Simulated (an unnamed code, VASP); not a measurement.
# Sn: VASP beside the unnamed code

```
Sn
1.0
     0.00000    3.28449    3.28449
     3.28449    0.00000    3.28449
     3.28449    3.28449    0.00000
Sn
2
Cartesian
  0.0000 0.0000 0.0000
  1.6422 1.6422 1.6422
```

Alike in both runs: task single point; functional HSE06; k mesh 4 × 4 × 4; occupations fermi-dirac, width 0.02 eV; no spin polarisation.

|  | VASP | unnamed code |
| --- | --- | --- |
| version | VASP 6.6.1 | unnamed code |
| potentials or method | VASP PAW PBE potentials, release 64 (Sn_d) | plane waves, PAW |
| plane-wave cutoff (eV) | 520 | 420 |
| valence electrons in the cell | 28 | 28 |

```csv
,VASP,unnamed code,unnamed code less VASP
pressure (GPa),0.2,0.2,+0.04
```

The unnamed code's warnings: filled band counts differ across k points, stress exchange threshold loose, stress scf threshold loose.

The k mesh is coarse, so the values compare programs but aren't converged.

Run times:

|  | VASP | unnamed code |
| --- | --- | --- |
| wall time | not given | 33 s |
| run on | 1 core | 2 threads |
| processor | virtual AMD Turin | Arm Neoverse V1 |
| launch command | `mpirun -np 1 vasp_std > vasp.out` | `dft run input.yaml --threads 2 --pin off --max-ram 4608MiB --backend cpu --events-out ev --progress --plain --runs-dir out` |

Each time is that of a single run on a host shared with other jobs, which can slow it. A run may also have computed things that aren't shown. The unnamed code was a development build.
